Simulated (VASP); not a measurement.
Input of a VASP 6.6.1 run:

The input INCAR:

```
ALGO = Normal ; EDIFF = 1E-6
ENCUT = 500 ; GGA = PE
GGA_COMPAT = False ; ISIF = 2
ISMEAR = 0 ; LASPH = True
LCHARG = True ; LELF = True
LREAL = False ; LVHAR = True
LWAVE = False ; NBANDS = 16
NELM = 120 ; PREC = Accurate
SIGMA = 0.05
```

Contents of KPOINTS:

```
k-points
0
Gamma
  10 10 10
```

Contents of POSCAR:

```
CdSe
1.0
    0.0000000000      2.9063040793      2.9063040793
    2.9063040793      0.0000000000      2.9063040793
    2.9063040793      2.9063040793      0.0000000000
Cd Se
1 1
Direct
    0.0000000000      0.0000000000      0.0000000000
    0.5000000000      0.5000000000      0.5000000000
```

Potentials or basis: VASP PAW PBE potentials, release 64 (Cd, Se).

The run is started by

```sh
$ cat potpaw_PBE.64/Cd/POTCAR potpaw_PBE.64/Se/POTCAR > POTCAR
$ mpirun -np 1 vasp_std > vasp.out
```

Problem. What does it give for the band gap on the k mesh?

Solution. Zero (bands 9 and 10 overlap by 0.45 eV).

Problem. What does it give for the pressure?

Solution. -1.9 GPa.

Caveat: semilocal functionals underestimate gaps, and a narrow one can read as zero.

Timing: the PBE single point behind this (2 atoms in its input) took 26 s on one MPI rank of Intel Xeon Platinum 8488C (Sapphire Rapids). The host was shared with other jobs, which can slow a run.
